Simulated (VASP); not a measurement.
# Co (P6_3/mmc) in VASP: a series of runs

Co is run at these levels: PBE, PBEsol, LDA; tasks: single point, relaxation of cell and atoms.

Program: VASP 6.6.1. These are calculated values, not measurements. Logs are shortened: lines on timing, memory, paths and dates and some standing lists are left out, and cuts for length are marked.

## 1. The cell of the first run

Symmetry: P6_3/mmc, No. 194, hexagonal system. The conventional cell has a = 2.472 Å, b = 2.472 Å, c = 4.021 Å, α = 90.00°, β = 90.00°, γ = 120.00°. Co (site symmetry -6m2) has 12 Co at 2.47 Å within 3.3 Å.

## 2. Single point, PBE

Input file INCAR:

```
PREC = Accurate ; ENCUT = 690
EDIFF = 1E-6 ; ISMEAR = -1
SIGMA = 0.05 ; LREAL = F
LASPH = T ; NELM = 120
ALGO = Normal ; ISIF = 2
LWAVE = F ; LCHARG = T
GGA = PE ; LELF = T
LVHAR = T ; NBANDS = 24
GGA_COMPAT = F
```

Input file KPOINTS:

```
regular mesh
0
Gamma
  12 12 7
```

Input file POSCAR:

```
Co
1.0
    2.4719999032      0.0000000000      0.0000000000
   -1.2359999516      2.1408147143      0.0000000000
    0.0000000000      0.0000000000      4.0211440800
Co
2
Direct
    0.6666666667      0.3333333333      0.7500000000
    0.3333333333      0.6666666667      0.2500000000
```

Potentials or basis: VASP PAW PBE potentials, release 64 (Co_sv).

On the command line:

```sh
$ cat potpaw_PBE.64/Co_sv/POTCAR > POTCAR
$ mpirun -np 1 vasp_std > vasp.out
```

OUTCAR:

```text
PREC = Accurate
   ENCUT = 690
   EDIFF = 1E-6
   ISMEAR = -1
   LREAL = F
   LASPH = T
   NELM = 120
   ISIF = 2
   GGA = PE

 ion  position               nearest neighbor table
   1  0.667  0.333  0.750-   2 2.47   2 2.47   2 2.47   2 2.47   2 2.47   2 2.47
   2  0.333  0.667  0.250-   1 2.47   1 2.47   1 2.47   1 2.47   1 2.47   1 2.47

  LATTYP: Found a hexagonal cell.
 ALAT       =     2.4719999032
 C/A-ratio  =     1.6266764715

  Lattice vectors:

 A1 = (   2.4719999032,   0.0000000000,   0.0000000000)
 A2 = (  -1.2359999516,   2.1408147143,   0.0000000000)
 A3 = (   0.0000000000,   0.0000000000,   4.0211440800)

Analysis of symmetry for initial positions (statically):
=====================================================================
 Subroutine PRICEL returns:
 Original cell was already a primitive cell.

 Routine SETGRP: Setting up the symmetry group for a
 hexagonal supercell.

 Subroutine GETGRP returns: Found 24 space group operations
 (whereof 12 operations were pure point group operations)
 out of a pool of 24 trial point group operations.

The static configuration has the point symmetry D_3d.
 The point group associated with its full space group is D_6h.

Analysis of symmetry for dynamics (positions and initial velocities):
=====================================================================
 Subroutine PRICEL returns:
 Original cell was already a primitive cell.

 Routine SETGRP: Setting up the symmetry group for a
 hexagonal supercell.

 Subroutine GETGRP returns: Found 24 space group operations
 (whereof 12 operations were pure point group operations)
 out of a pool of 24 trial point group operations.

The dynamic configuration has the point symmetry D_3d.
 The point group associated with its full space group is D_6h.

 Subroutine INISYM returns: Found 24 space group operations
 (whereof 12 operations are pure point group operations),
 and found     1 'primitive' translations

----------------------------------------------------------------------------------------

                                     Primitive cell

  volume of cell :      21.2803

  direct lattice vectors                    reciprocal lattice vectors
     2.471999903  0.000000000  0.000000000     0.404530760  0.233555943  0.000000000
    -1.235999952  2.140814714  0.000000000     0.000000000  0.467111887  0.000000000
     0.000000000  0.000000000  4.021144080     0.000000000  0.000000000  0.248685444

  length of vectors
[... 66 lines left out ...]
   total plane-waves  NPLWV =  20736
   dimension x,y,z NGX =    24 NGY =   24 NGZ =   36
   dimension x,y,z NGXF=    48 NGYF=   48 NGZF=   72
   ions per type =               2
   NGX,Y,Z   is equivalent  to a cutoff of  16.14, 16.14, 14.88 a.u.
   NGXF,Y,Z  is equivalent  to a cutoff of  32.28, 32.28, 29.77 a.u.
 SYSTEM =  unknown system
   PREC   = accura    normal or accurate (medium, high low for compatibility)
   ISTART =      0    job   : 0-new  1-cont  2-samecut
   ICHARG =      2    charge: 1-file 2-atom 10-const
   ISPIN  =      1    spin polarized calculation?
   LNONCOLLINEAR =      F non collinear calculations
   LSORBIT =      F    spin-orbit coupling
   LASPH  =      T    aspherical Exc in radial PAW
   ENCUT  =  690.0 eV  50.71 Ry    7.12 a.u.   5.29  5.29  8.61*2*pi/ulx,y,z
   NELM   =    120;   NELMIN=  2; NELMDL= -5     # of ELM steps
   EDIFF  = 0.1E-05   stopping-criterion for ELM
   LREAL  =      F    real-space projection
[... 7 lines left out ...]
   TEBEG  =    0.0;   TEEND  =   0.0 temperature during run
   PSTRESS=    0.0 pullay stress
   NELECT =      34.0000    total number of electrons
   NUPDOWN=      -1.0000    fix difference up-down
   EMIN   =  10.00;   EMAX   =-10.00  energy-range for DOS
   EFERMI =   0.00;   METHOD = LEGACY
   ISMEAR =    -1;   SIGMA  =   0.05  broadening in eV -4-tet -1-fermi 0-gaus
   EFERMI_NEDOS =   21; number of points for ismear=-14 and -15
   IALGO  =     38    algorithm
   IMIX   =      4    mixing-type and parameters
     AMIX     =   0.40;   BMIX     =  1.00
     AMIX_MAG =   1.60;   BMIX_MAG =  1.00
  volume/ion in A,a.u.               =      10.64        71.80
  Fermi-wavevector in a.u.,A,eV,Ry     =   1.913854  3.616659 49.835912  3.662836
  Thomas-Fermi vector in A             =   2.949907
   LORBIT       =      0    0 simple, 1 ext, 2 COOP (PROOUT), +10 PAW based schemes
   GGA     = PE    functional components
   LHFCALC =     F    Hartree Fock is set to
   AEXX    =    0.0000 exact exchange contribution
   IVDW    =     0    specifies the selected vdW correction
   LEPSILON=     F    determine dielectric tensor
   LRPA    =     F    only Hartree local field effects (RPA)
 non-spin polarized calculation
  energy-cutoff  :      690.00
  volume of cell :       21.28
 maximum number of plane-waves:       890
 NGX is ok and might be reduce to    24
   NGX = 11   NGY = 11   NGZ = 17

 number of electron      34.0000034 magnetization

 Free energy of the ion-electron system (eV)
  ---------------------------------------------------
  ext. energy  EPLUGINS =         0.00000000
  ---------------------------------------------------
  free energy    TOTEN  =       -13.81636236 eV

  energy without entropy =      -13.77015351  energy(sigma->0) =      -13.79325794

 E-fermi :  12.2676     XC(G=0): -14.0379

 val. band max:       12.2646653453   @ k =   0.3333   0.3333   0.1429
 cond. band min:      12.2703700805   @ k =   0.5000   0.0000   0.2857
 fundamental gap:      0.0057047352
 Fermi energy:        12.2675636655

 k-point     1 :       0.0000    0.0000    0.0000
  band No.  band energies     occupation
      1     -82.8707      2.00000
      2     -82.8088      2.00000
      3     -46.3049      2.00000
      4     -45.9818      2.00000
      5     -45.9818      2.00000
      6     -45.9459      2.00000
[... 637 lines left out ...]
     23      28.1316      0.00000
     24      29.2401      0.00000

 [... further k-points ...]
[... 5 lines left out ...]
  --------------------------------------------------------------------------------------
  -------------------------------------------------------------------------------------
  Total       -1.0133083     -1.0133083     -1.2750257      0.0000000      0.0000000      0.0000000
  in kB      -76.2912987    -76.2912987    -95.9958304      0.0000000      0.0000000      0.0000000
  external PRESSURE =     -82.8594759 kB  Pullay stress =       0.0000000 kB

 VOLUME and BASIS-vectors are now :
 -----------------------------------------------------------------------------
  energy-cutoff  :      690.00
  volume of cell :       21.28
      direct lattice vectors                 reciprocal lattice vectors
     2.471999903  0.000000000  0.000000000     0.404530760  0.233555943  0.000000000
    -1.235999952  2.140814714  0.000000000     0.000000000  0.467111887  0.000000000
     0.000000000  0.000000000  4.021144080     0.000000000  0.000000000  0.248685444

 POSITION                                       TOTAL-FORCE (eV/Angst)
 -----------------------------------------------------------------------------------
      1.23600      0.71360      3.01586        -0.000000     -0.000000      0.000000
     -0.00000      1.42721      1.00529         0.000000      0.000000      0.000000
 -----------------------------------------------------------------------------------
    total drift:                               -0.000000      0.000000     -0.000000

  FREE ENERGIE OF THE ION-ELECTRON SYSTEM (eV)
  ---------------------------------------------------
  free  energy   TOTEN  =       -13.8163623648 eV

  energy  without entropy=      -13.7701535096  energy(sigma->0) =      -13.79325794
```

stdout:

```text
POSCAR found type information on POSCAR Co
 POSCAR found :  1 types and       2 ions
 scaLAPACK will be used
 LDA part: xc-table for (Slater+PW92), standard interpolation
 POSCAR, INCAR and KPOINTS ok, starting setup
 FFT: planning ... GRIDC
 FFT: planning ... GRID_SOFT
 FFT: planning ... GRID
 WAVECAR not read
 entering main loop
```

Wall time 20 s (1 thread of Intel Xeon 6975P-C (Granite Rapids), shared host); peak memory 0.18 GiB.

Results:

```yaml
Free_energy: -13.8164 eV
Pressure: -8.3 GPa
Band_gap_on_the_k_mesh: zero (bands 17 and 18 overlap by 1.43 eV)
```

Stress tensor (GPa, compression positive):
```
-7.63  0.00  0.00
 0.00 -7.63  0.00
 0.00  0.00 -9.60
```

Caveat: the cell stands under tension; the run has no spin polarisation. Spin polarisation is off, so any magnetic state and its effect on volume and gap are missing.

## 3. Single point, PBEsol, collinear spin, ferromagnetic start

Input file INCAR:

```
  ALGO = Normal
  EDIFF = 1E-6
  ENCUT = 690
  GGA = PS
  GGA_COMPAT = F
  ISIF = 2
  ISMEAR = -1
  ISPIN = 2
  LASPH = T
  LCHARG = T
  LELF = T
  LMAXMIX = 4
  LORBIT = 11
  LREAL = F
  LVHAR = T
  LWAVE = F
  MAGMOM = 2.5 2.5
  NBANDS = 28
  NELM = 200
  NUPDOWN = 5.0
  PREC = Accurate
  SIGMA = 0.05
```

Input file KPOINTS:

```
k-points
0
Gamma
  10 10 6
```

POSCAR is that of step 2.

Potentials or basis: VASP PAW PBE potentials, release 64 (Co_sv).

On the command line:

```sh
$ cat potpaw_PBE.64/Co_sv/POTCAR > POTCAR
$ mpirun -np 1 vasp_std > vasp.out
```

Run time: 48 s. Hardware: 1 thread of Intel Xeon Platinum 8375C at 2.90GHz (Ice Lake), shared host; peak memory 0.2 GiB.

It converged, with:

| Item | Value |
| --- | --- |
| Free energy | -14.1732 eV |
| Pressure | 17.7 GPa |
| Net moment | 5.00 μB per cell |
| Site moments | Co +2.34 μB |
| Valence electrons inside the program's atomic spheres | Co 15.01 |

Stress tensor (GPa, compression positive):
```
15.58  0.00  0.00
 0.00 15.58  0.00
 0.00  0.00 21.84
```

Caveat: the stress differs along the axes, from 16 to 22 GPa; the PAW data sets were made with another functional, which shifts forces and pressure a little; the total moment is fixed, so each spin has its own Fermi level and the state may be an excited one.

## 4. Relaxation of cell and atoms, LDA, collinear spin, ferromagnetic start

Input file INCAR:

```
  PREC = Accurate
  ENCUT = 690
  EDIFF = 1E-7
  ISMEAR = -1
  SIGMA = 0.05
  LREAL = F
  LASPH = T
  NELM = 200
  ALGO = Normal
  ISIF = 3
  LWAVE = F
  LCHARG = F
  ISPIN = 2
  MAGMOM = 2 2
  LORBIT = 11
  LMAXMIX = 4
  IBRION = 2
  NSW = 60
  EDIFFG = -0.01
  GGA_COMPAT = F
  NELMIN = 4
```

Input file KPOINTS:

```
regular mesh
0
Gamma
  12 12 7
```

POSCAR is that of step 3.

Potentials or basis: VASP PAW LDA potentials, release 64 (Co_sv).

On the command line:

```sh
$ cat potpaw_LDA.64/Co_sv/POTCAR > POTCAR
$ mpirun -np 1 vasp_std > vasp.out
```

OUTCAR:

```text
PREC = Accurate
   ENCUT = 690
   EDIFF = 1E-7
   ISMEAR = -1
   LREAL = F
   LASPH = T
   NELM = 200
   ISIF = 3
   ISPIN = 2
   LORBIT = 11
   IBRION = 2
   NSW = 60
   EDIFFG = -0.01
   NELMIN = 4

 ion  position               nearest neighbor table
   1  0.667  0.333  0.750-   2 2.47   2 2.47   2 2.47   2 2.47   2 2.47   2 2.47
   2  0.333  0.667  0.250-   1 2.47   1 2.47   1 2.47   1 2.47   1 2.47   1 2.47

  LATTYP: Found a hexagonal cell.
 ALAT       =     2.4719999032
 C/A-ratio  =     1.6266764715

  Lattice vectors:

 A1 = (   2.4719999032,   0.0000000000,   0.0000000000)
 A2 = (  -1.2359999516,   2.1408147143,   0.0000000000)
 A3 = (   0.0000000000,   0.0000000000,   4.0211440800)

Analysis of symmetry for initial positions (statically):
=====================================================================
 Subroutine PRICEL returns:
 Original cell was already a primitive cell.
[... 489 lines left out ...]
 cond. band min:      12.9183443890   @ k =   0.3333   0.0833   0.4286
 fundamental gap:      0.0392199046
 Fermi energy:        12.8920388146

 spin component 1

 k-point     1 :       0.0000    0.0000    0.0000
  band No.  band energies     occupation
      1     -81.9847      1.00000
      2     -81.8971      1.00000
      3     -46.0027      1.00000
      4     -45.6124      1.00000
      5     -45.6124      1.00000
      6     -45.5465      1.00000
[... 613 lines left out ...]
     22      24.0430      0.00000
     23      29.3657      0.00000

 [... further k-points ...]

 spin component 2

 k-point     1 :       0.0000    0.0000    0.0000
  band No.  band energies     occupation
      1     -80.2488      1.00000
      2     -80.1560      1.00000
      3     -44.3338      1.00000
      4     -43.9301      1.00000
      5     -43.9301      1.00000
      6     -43.8603      1.00000
[... 644 lines left out ...]
  FREE ENERGIE OF THE ION-ELECTRON SYSTEM (eV)
  ---------------------------------------------------
  free  energy   TOTEN  =       -16.3698842593 eV

  energy  without entropy=      -16.3563277769  energy(sigma->0) =      -16.36310602

 reached required accuracy - stopping structural energy minimisation

 total charge

# of ion       s       p       d       tot
------------------------------------------
    1        2.265   6.140   6.735  15.140
    2        2.265   6.140   6.735  15.140
--------------------------------------------------
tot          4.530  12.280  13.470  30.280

 magnetization (x)

# of ion       s       p       d       tot
------------------------------------------
    1       -0.005  -0.010   1.525   1.510
    2       -0.005  -0.010   1.525   1.510
--------------------------------------------------
tot         -0.010  -0.021   3.051   3.020
```

OSZICAR:

```text
N       E                     dE             d eps       ncg     rms          rms(c)
DAV:   1     0.658732807581E+03    0.65873E+03   -0.23644E+04  9118   0.607E+03
DAV:   2     0.327367757745E+02   -0.62600E+03   -0.60742E+03 10502   0.124E+03
[... 88 lines left out ...]
DAV:   2    -0.163710262596E+02    0.30029E-02   -0.30762E-02  8801   0.553E+00    0.600E-01
DAV:   3    -0.163699381631E+02    0.10881E-02   -0.37002E-03  8564   0.192E+00    0.134E-01
DAV:   4    -0.163699107241E+02    0.27439E-04   -0.98598E-05 12737   0.201E-01    0.468E-02
DAV:   5    -0.163698843626E+02    0.26361E-04   -0.11227E-05  8706   0.630E-02    0.658E-03
DAV:   6    -0.163698842610E+02    0.10160E-06   -0.93054E-07  9276   0.299E-02    0.206E-03
DAV:   7    -0.163698842593E+02    0.17490E-08   -0.37609E-08  3946   0.502E-03
   9 F= -.16369884E+02 E0= -.16363106E+02  d E =-.366439E-04  mag=     2.9610
```

CONTCAR:

```text
Co
   1.00000000000000
     2.4259064569920130   -0.0000000000000000    0.0000000000000000
    -1.2129532284960065    2.1008966189372549   -0.0000000000000000
     0.0000000000000000    0.0000000000000000    3.9144287510557829
  Co
     2
Direct
     0.6666666667000030    0.3333333332999970    0.7500000000000000
     0.3333333332999970    0.6666666667000030    0.2500000000000000

  0.00000000E+00  0.00000000E+00  0.00000000E+00
  0.00000000E+00  0.00000000E+00  0.00000000E+00
```

It took 7.9 min on 1 thread of AMD EPYC 9R45 (Zen 5), shared host; peak memory 0.17 GiB.

What came out:

```yaml
Free_energy: -16.3699 eV
Relaxed_volume: 9.98 Å³/atom
Relaxed_cell: a = 2.426 Å, b = 2.426 Å, c = 3.914 Å, α = 90.00°, β = 90.00°, γ = 120.00°
Space_group_after_relaxing_to_0.1_Å: P6_3/mmc (No. 194)
Energy_gained_by_relaxing: 35.9 meV/atom
Ionic_steps: 9
Pressure_after_relaxing: 0.0 GPa
Net_moment: 2.96 μB per cell
Site_moments: Co +1.51 μB
Valence_electrons_inside_the_program's_atomic_spheres: Co 15.14
```

The path:
```tsv
step	energy change (eV)	largest force (eV/Å)	pressure (GPa)	volume (Å³)
1	0.0000	0.0000	-16.00	21.28
2	0.0868	0.0000	29.14	18.17
3	-0.0713	0.0000	-0.79	20.00
4	-0.0714	0.0000	0.04	19.95
5	-0.0714	0.0000	0.39	19.92
6	-0.0717	0.0000	0.39	19.92
7	-0.0717	0.0000	0.39	19.92
8	-0.0717	0.0000	-0.47	19.98
9	-0.0717	0.0000	-0.01	19.95
```

Final structure:
```
CELL_PARAMETERS angstrom
2.42591 0.00000 0.00000
-1.21295 2.10090 0.00000
0.00000 0.00000 3.91443
ATOMIC_POSITIONS crystal
Co 0.66667 0.33333 0.75000
Co 0.33333 0.66667 0.25000
```

## 5. The runs side by side

```tsv
task	level	potentials or basis	spin	fixed moment (μB)	cell	k mesh	gap on the mesh (eV)	pressure (GPa)	moment (μB)
single point	PBE	VASP PAW PBE potentials, release 64 (Co_sv)	off	-	as given	12 × 12 × 7	none	-8.3	-
single point	PBEsol	VASP PAW PBE potentials, release 64 (Co_sv)	collinear, ferromagnetic start	5.0	as given	10 × 10 × 6	-	17.7	5.00
relaxation of cell and atoms	LDA	VASP PAW LDA potentials, release 64 (Co_sv)	collinear, ferromagnetic start	-	relaxed	12 × 12 × 7	none	0.0	2.96
```

Alike in all rows: cutoff (eV) 690; smearing fermi-dirac 0.05 eV.

Caveats: the cell stands under tension (at least some runs); the stress differs along the axes, from 16 to 22 GPa (at least some runs); the PAW data sets were made with another functional, which shifts forces and pressure a little (at least some runs); the total moment is fixed, so each spin has its own Fermi level and the state may be an excited one (at least some runs).

Total energies depend on the potentials used, so only differences within one code and one set of settings carry meaning.

The gap in the log of VASP goes by the Fermi energy; the results here count the filled bands.